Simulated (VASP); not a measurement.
# BaTiO3 (Pm-3m) in VASP: single point with LDA

Aim: the single point of BaTiO3 with LDA.

Everything below comes from runs of VASP 6.6.1. Logs are shortened: lines on timing, memory, paths and dates and some standing lists are left out, and cuts for length are marked.

## 1. The cell of the first run

It takes space group Pm-3m (No. 221, cubic). The conventional cell has a = 3.994 Å, b = 3.994 Å, c = 3.994 Å, α = 90.00°, β = 90.00°, γ = 90.00°. Within 3.7 Å of Ba (site symmetry m-3m) lie 12 O at 2.82 Å and 8 Ti at 3.46 Å. Ti (site symmetry m-3m) has 6 O at 2.00 Å within 2.6 Å. O (site symmetry 4/mmm) has 2 Ti at 2.00 Å within 2.6 Å.

## 2. Single point, LDA

INCAR

```
SYSTEM = BaTiO3
ALGO = Normal
EDIFF = 1E-6
ENCUT = 600
GGA = CA
GGA_COMPAT = .False.
ISIF = 2
ISMEAR = 0
LASPH = .True.
LCHARG = .False.
LREAL = .False.
LWAVE = .False.
NBANDS = 28
NELM = 120
PREC = Accurate
SIGMA = 0.01
```

KPOINTS

```
k-points
0
Gamma
  4 4 4
  0 0 0
```

POSCAR

```
BaTiO3
1.0
    3.9940965204      0.0000000000      0.0000000000
    0.0000000000      3.9940965204      0.0000000000
    0.0000000000      0.0000000000      3.9940965204
Ba Ti O
1 1 3
Direct
    0.0000000000      0.0000000000      0.0000000000
    0.5000000000      0.5000000000      0.5000000000
    0.5000000000      0.5000000000      0.0000000000
    0.5000000000      0.0000000000      0.5000000000
    0.0000000000      0.5000000000      0.5000000000
```

Potentials or basis: VASP PAW LDA potentials, release 64 (Ba_sv, Ti_sv, O).

On the command line:

```sh
cat potpaw_LDA.64/Ba_sv/POTCAR potpaw_LDA.64/Ti_sv/POTCAR potpaw_LDA.64/O/POTCAR > POTCAR
mpirun -np 1 vasp_std > vasp.out
```

OUTCAR:

```text
SYSTEM = BaTiO3
   EDIFF = 1E-6
   ENCUT = 600
   GGA = CA
   ISIF = 2
   ISMEAR = 0
   LASPH = .True.
   LREAL = .False.
   NELM = 120
   PREC = Accurate

 ion  position               nearest neighbor table
   1  0.000  0.000  0.000-   3 2.82   4 2.82   5 2.82   4 2.82   5 2.82   3 2.82   5 2.82   5 2.82
                             3 2.82   4 2.82   4 2.82   3 2.82   2 3.46   2 3.46   2 3.46   2 3.46
   2  0.500  0.500  0.500-   3 2.00   4 2.00   5 2.00   3 2.00   4 2.00   5 2.00   1 3.46   1 3.46
                             1 3.46   1 3.46   1 3.46   1 3.46   1 3.46   1 3.46
   3  0.500  0.500  0.000-   2 2.00   2 2.00   1 2.82   1 2.82   1 2.82   1 2.82
   4  0.500  0.000  0.500-   2 2.00   2 2.00   1 2.82   1 2.82   1 2.82   1 2.82
   5  0.000  0.500  0.500-   2 2.00   2 2.00   1 2.82   1 2.82   1 2.82   1 2.82

  LATTYP: Found a simple cubic cell.
 ALAT       =     3.9940965204

  Lattice vectors:

 A1 = (   3.9940965204,   0.0000000000,   0.0000000000)
 A2 = (   0.0000000000,   3.9940965204,   0.0000000000)
 A3 = (   0.0000000000,   0.0000000000,   3.9940965204)

Analysis of symmetry for initial positions (statically):
=====================================================================
 Subroutine PRICEL returns:
 Original cell was already a primitive cell.

 Routine SETGRP: Setting up the symmetry group for a
 simple cubic supercell.

 Subroutine GETGRP returns: Found 48 space group operations
 (whereof 48 operations were pure point group operations)
 out of a pool of 48 trial point group operations.

The static configuration has the point symmetry O_h .

Analysis of symmetry for dynamics (positions and initial velocities):
=====================================================================
 Subroutine PRICEL returns:
 Original cell was already a primitive cell.

 Routine SETGRP: Setting up the symmetry group for a
 simple cubic supercell.

 Subroutine GETGRP returns: Found 48 space group operations
 (whereof 48 operations were pure point group operations)
 out of a pool of 48 trial point group operations.

The dynamic configuration has the point symmetry O_h .

 Subroutine INISYM returns: Found 48 space group operations
 (whereof 48 operations are pure point group operations),
 and found     1 'primitive' translations

----------------------------------------------------------------------------------------

                                     Primitive cell

  volume of cell :      63.7171
[... 81 lines left out ...]
   LREAL  =      F    real-space projection
   EDIFFG = 0.1E-04   stopping-criterion for IOM
   NSW    =      0    number of steps for IOM
   IBRION =     -1    ionic relax: 0-MD 1-quasi-New 2-CG
   NFREE  =      0    steps in history (QN), initial steepest desc. (CG)
   ISIF   =      2    stress and relaxation
   ISYM   =      2    0-nonsym 1-usesym 2-fastsym
   POTIM  = 0.5000    time-step for ionic-motion
   TEBEG  =    0.0;   TEEND  =   0.0 temperature during run
   PSTRESS=    0.0 pullay stress
   NELECT =      40.0000    total number of electrons
   NUPDOWN=      -1.0000    fix difference up-down
   EMIN   =  10.00;   EMAX   =-10.00  energy-range for DOS
   EFERMI =   0.00;   METHOD = LEGACY
   ISMEAR =     0;   SIGMA  =   0.01  broadening in eV -4-tet -1-fermi 0-gaus
   EFERMI_NEDOS =   21; number of points for ismear=-14 and -15
   IALGO  =     38    algorithm
   IMIX   =      4    mixing-type and parameters
     AMIX     =   0.40;   BMIX     =  1.00
     AMIX_MAG =   1.60;   BMIX_MAG =  1.00
  volume/ion in A,a.u.               =      12.74        86.00
  Fermi-wavevector in a.u.,A,eV,Ry     =   1.401768  2.648958 26.734832  1.964955
  Thomas-Fermi vector in A             =   2.524597
   LORBIT       =      0    0 simple, 1 ext, 2 COOP (PROOUT), +10 PAW based schemes
   GGA     = CA    functional components
   LHFCALC =     F    Hartree Fock is set to
   AEXX    =    0.0000 exact exchange contribution
   IVDW    =     0    specifies the selected vdW correction
   LEPSILON=     F    determine dielectric tensor
   LRPA    =     F    only Hartree local field effects (RPA)
 non-spin polarized calculation
 Gauss-broadening in eV      SIGMA  =   0.01
  energy-cutoff  :      600.00
  volume of cell :       63.72
 maximum number of plane-waves:      2176
 NGX is ok and might be reduce to    32

 number of electron      39.9999992 magnetization

 Free energy of the ion-electron system (eV)
  ---------------------------------------------------
  ext. energy  EPLUGINS =         0.00000000
  ---------------------------------------------------
  free energy    TOTEN  =       -44.10971186 eV

  energy without entropy =      -44.10971186  energy(sigma->0) =      -44.10971186

 E-fermi :   3.6246     XC(G=0): -11.7697

 val. band max:        3.5757539714   @ k =   0.5000   0.5000   0.5000
 cond. band min:       5.2264380049   @ k =   0.0000   0.0000   0.0000
 fundamental gap:      1.6506840335
 Fermi energy:         3.6245703784

 k-point     1 :       0.0000    0.0000    0.0000
  band No.  band energies     occupation
      1     -52.3091      2.00000
      2     -28.9263      2.00000
      3     -28.9263      2.00000
      4     -28.9263      2.00000
      5     -21.0691      2.00000
      6     -13.0204      2.00000
[... 299 lines left out ...]
     27      11.3268      0.00000
     28      11.3268      0.00000

------------------------ aborting loop because EDIFF is reached ----------------------------------------

  FORCE on cell =-STRESS in cart. coord.  units (eV):
  Direction    XX          YY          ZZ          XY          YZ          ZX
  --------------------------------------------------------------------------------------
  -------------------------------------------------------------------------------------
  Total       -2.3694829     -2.3694829     -2.3694829      0.0000000     -0.0000000      0.0000000
  in kB      -59.5810974    -59.5810974    -59.5810974      0.0000000     -0.0000000      0.0000000
  external PRESSURE =     -59.5810974 kB  Pullay stress =       0.0000000 kB

 VOLUME and BASIS-vectors are now :
 -----------------------------------------------------------------------------
  energy-cutoff  :      600.00
  volume of cell :       63.72
      direct lattice vectors                 reciprocal lattice vectors
     3.994096520  0.000000000  0.000000000     0.250369513  0.000000000  0.000000000
     0.000000000  3.994096520  0.000000000     0.000000000  0.250369513  0.000000000
     0.000000000  0.000000000  3.994096520     0.000000000  0.000000000  0.250369513

 POSITION                                       TOTAL-FORCE (eV/Angst)
 -----------------------------------------------------------------------------------
      0.00000      0.00000      0.00000         0.000000      0.000000      0.000000
      1.99705      1.99705      1.99705         0.000000      0.000000      0.000000
      1.99705      1.99705      0.00000         0.000000      0.000000      0.000000
      1.99705      0.00000      1.99705         0.000000      0.000000      0.000000
      0.00000      1.99705      1.99705         0.000000      0.000000      0.000000
 -----------------------------------------------------------------------------------
    total drift:                                0.000000     -0.000000     -0.000000

  FREE ENERGIE OF THE ION-ELECTRON SYSTEM (eV)
  ---------------------------------------------------
  free  energy   TOTEN  =       -44.1097118602 eV

  energy  without entropy=      -44.1097118602  energy(sigma->0) =      -44.10971186
```

OSZICAR:

```text
N       E                     dE             d eps       ncg     rms          rms(c)
DAV:   1     0.463956124774E+03    0.46396E+03   -0.23038E+04   560   0.173E+03
DAV:   2    -0.638029480485E+01   -0.47034E+03   -0.45028E+03   648   0.455E+02
DAV:   3    -0.522399023942E+02   -0.45860E+02   -0.45514E+02   796   0.139E+02
DAV:   4    -0.547585795132E+02   -0.25187E+01   -0.25133E+01   808   0.264E+01
DAV:   5    -0.548166701305E+02   -0.58091E-01   -0.58079E-01   760   0.333E+00    0.226E+01
DAV:   6    -0.445044352558E+02    0.10312E+02   -0.57184E+01   744   0.651E+01    0.100E+01
DAV:   7    -0.442960463549E+02    0.20839E+00   -0.94733E+00   716   0.222E+01    0.645E+00
DAV:   8    -0.441151900136E+02    0.18086E+00   -0.98677E-01   648   0.866E+00    0.262E+00
DAV:   9    -0.441314191064E+02   -0.16229E-01   -0.20308E-01   768   0.282E+00    0.128E+00
DAV:  10    -0.441099578025E+02    0.21461E-01   -0.10783E-01   628   0.339E+00    0.159E-01
DAV:  11    -0.441097770238E+02    0.18078E-03   -0.34755E-03   720   0.488E-01    0.693E-02
DAV:  12    -0.441098169043E+02   -0.39881E-04   -0.55565E-04   772   0.164E-01    0.899E-02
DAV:  13    -0.441097169503E+02    0.99954E-04   -0.47295E-04   720   0.212E-01    0.224E-02
DAV:  14    -0.441097147497E+02    0.22006E-05   -0.56999E-05   720   0.760E-02    0.126E-02
DAV:  15    -0.441097118273E+02    0.29225E-05   -0.84963E-06   696   0.276E-02    0.156E-03
DAV:  16    -0.441097118602E+02   -0.32962E-07   -0.50199E-07   380   0.604E-03
   1 F= -.44109712E+02 E0= -.44109712E+02  d E =-.118288E-13
```

It took 12 s on 1 thread of Intel Xeon 8481C, shared host; peak memory 0.17 GiB.

Results:

```yaml
Free_energy: -44.1097 eV
Pressure: -6.0 GPa
Band_gap_on_the_k_mesh: 1.65 eV (least direct gap 1.79 eV)
```

Levels at points of the mesh, in eV from the valence-band top:
```tsv
k point	band 16	band 17	band 18	band 19	band 20	band 21	band 22	band 23	band 24	band 25
(0.00, 0.00, 0.00)	-1.12	-1.12	-0.14	-0.14	-0.14	1.65	1.65	1.65	3.96	3.96
(0.50, 0.00, 0.00)	-2.00	-1.87	-1.87	-0.72	-0.72	1.82	3.47	3.47	3.97	6.00
(0.50, 0.50, 0.00)	-2.78	-1.73	-0.87	-0.87	-0.09	3.48	3.48	3.89	4.83	7.75
(0.50, 0.50, 0.50)	-2.41	-2.41	0.00	0.00	0.00	4.16	4.16	4.16	6.68	6.68
```

Caveat: the cell stands under tension; spin-orbit coupling is left out, which moves the levels of the heavy elements. A k mesh can miss the band edges.
